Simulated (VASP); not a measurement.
A run of VASP 6.6.1 is set up as follows.

File INCAR:

```
SYSTEM = TiSi16
PREC = Accurate ; ENCUT = 520
EDIFF = 1E-7 ; ISMEAR = -1
SIGMA = 0.05 ; LREAL = Auto
LASPH = .True. ; NELM = 100
ALGO = Normal ; ISIF = 2
LWAVE = .False. ; LCHARG = .False.
GGA = PE ; IVDW = 12
NBANDS = 52
```

Contents of KPOINTS:

```
regular mesh
0
Gamma
  2 2 2
  0 0 0
```

Contents of POSCAR:

```
TiSi16
1.0
    0.0000000000      5.4300000000      5.4300000000
    5.4300000000      0.0000000000      5.4300000000
    5.4300000000      5.4300000000      0.0000000000
Si Ti
16 1
Direct
    0.0392633517     -0.0200000000     -0.0263535912
    0.1280570902      0.1176703499      0.1056261510
   -0.0327716390      0.0148710866      0.4914456722
    0.1230570902      0.1311233886      0.5861325967
   -0.0175598527      0.5031399632      0.0273020258
    0.1363904236      0.5913627993      0.1589686924
    0.0244935543      0.4833517495      0.5028913444
    0.1275138122      0.6114917127      0.6479189687
    0.4814272560      0.0149263352      0.0421270718
    0.6605524862      0.0937384899      0.1458195212
    0.4992449355      0.0142909761      0.5362615101
    0.5378821363      0.1888950276      0.6776243094
    0.5189686924      0.4533149171     -0.0181952118
    0.6387753223      0.6098618785      0.0932136280
    0.4931491713      0.5498526703      0.4502946593
    0.6509944751      0.6301841621      0.6084346225
    0.8687753223      0.8795488029      0.8584254144
```

Potentials or basis: VASP PAW PBE potentials, release 64 (Si, Ti_sv).

Launch:

```sh
$ cat potpaw_PBE.64/Si/POTCAR potpaw_PBE.64/Ti_sv/POTCAR > POTCAR
$ mpirun -np 1 vasp_std > vasp.out
```

(1) Estimate the band gap on the k mesh.

(2) Predict the pressure.

(3) Predict the largest force.

Answers

(1) zero (bands 38 and 39 overlap by 0.26 eV).

(2) 0.8 GPa.

(3) 3.129 eV/Å.

Caveat: the k points lie up to 0.50 Å⁻¹ apart; the atoms stand as in a frame of molecular dynamics.

Time and hardware: the PBE+D3(BJ) single point behind this (17 atoms in its input) took 3.7 min on one MPI rank of AMD EPYC 9R45 (Zen 5). The host was shared with other jobs, which can slow a run.
